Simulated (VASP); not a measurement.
**CdTe: single point with PBE**

Crystal: CdTe.

```
Cd Te
1.0
     0.00000    3.24718    3.24718
     3.24718    0.00000    3.24718
     3.24718    3.24718    0.00000
Cd Te
1 1
Direct
  0.00000 0.00000 0.00000
  0.25000 0.25000 0.25000
```

```yaml
Program: VASP 6.6.1
Task: single point
Functional: PBE
Potentials_or_basis: VASP PAW PBE potentials, release 64 (Cd, Te)
Cutoff: 500 eV
k_mesh: 6 × 6 × 6
Occupations: gaussian, width 0.01 eV
Spin: no spin polarisation
Dipole_correction: no
Further_INCAR_settings: ALGO = Normal; EDIFF = 1e-06; NBANDS = 16
```

The pressure is 2.4 GPa and the band gap on the k mesh is 0.75 eV.

Levels at points of the mesh, in eV from the valence-band top:
| k point | band 6 | band 7 | band 8 | band 9 | band 10 | band 11 | band 12 | band 13 |
| --- | --- | --- | --- | --- | --- | --- | --- | --- |
| (0.00, 0.00, 0.00) | -8.01 | 0.00 | 0.00 | 0.00 | 0.75 | 4.60 | 4.60 | 4.60 |
| (0.50, 0.00, 0.00) | -7.66 | -4.39 | -0.77 | -0.77 | 1.81 | 5.19 | 5.19 | 7.08 |
| (0.50, 0.50, 0.00) | -7.53 | -4.28 | -1.84 | -1.84 | 2.62 | 2.67 | 8.81 | 9.10 |

It took 10 s on 1 thread of Intel Xeon 8481C, on a shared host, peak memory 0.21 GiB.

Caveat: semilocal functionals underestimate gaps, and a narrow one can read as zero; spin-orbit coupling is left out, which moves the levels of the heavy elements. PBE gaps usually lie below the measured ones, often by a third to a half.
